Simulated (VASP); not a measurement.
Wanted: the native input for a VASP 6.6.1 run.

```
Task                   : single point
Functional             : PBE
Potentials or basis    : VASP PAW PBE potentials, release 64 (Fe)
Cutoff                 : 520 eV
k mesh                 : 8 × 8 × 8
Occupations            : fermi-dirac, width 0.1 eV
Spin                   : no spin polarisation
Dipole correction      : no
Further INCAR settings : ALGO = Normal; EDIFF = 1e-07; NBANDS = 42
```

The structure of Fe lies in POSCAR:

```
Fe
1.0
    4.3784464696      0.0000000000      0.0000000000
    0.0000000000      4.3784464696      0.0000000000
    0.0000000000      0.0000000000      4.3784464696
Fe
8
Direct
    1.0000000000      1.0000000000      1.0000000000
    0.5000000000      0.5000000000      0.5000000000
    0.2500000000      0.0000000000      0.5000000000
    0.7500000000      0.0000000000      0.5000000000
    0.5000000000      0.2500000000      1.0000000000
    0.5000000000      0.7500000000      0.0000000000
    1.0000000000      0.5000000000      0.2500000000
    1.0000000000      0.5000000000      0.7500000000
```

These files were run (other wordings do the same):

INCAR

```
SYSTEM = Fe
  ALGO = Normal
  EDIFF = 1E-7
  ENCUT = 520
  GGA = PE
  ISIF = 2
  ISMEAR = -1
  LASPH = .True.
  LCHARG = .False.
  LREAL = .False.
  LWAVE = .False.
  NBANDS = 42
  NELM = 60
  PREC = Accurate
  SIGMA = 0.1
```

KPOINTS

```
k-points
0
Gamma
  8 8 8
  0 0 0
```

Potentials or basis: VASP PAW PBE potentials, release 64 (Fe).

Command:

```bash
$ cat potpaw_PBE.64/Fe/POTCAR > POTCAR
$ mpirun -np 1 vasp_std > vasp.out
```

Results of the run:

```yaml
Pressure: -0.7 GPa
Band_gap_on_the_k_mesh: zero (bands 32 and 33 overlap by 0.55 eV)
```

Caveat: the run has no spin polarisation.

It took 2.8 min on 1 thread of Intel(R) Xeon(R) Platinum 8488C (Sapphire Rapids), on a shared host, peak memory 0.23 GiB.
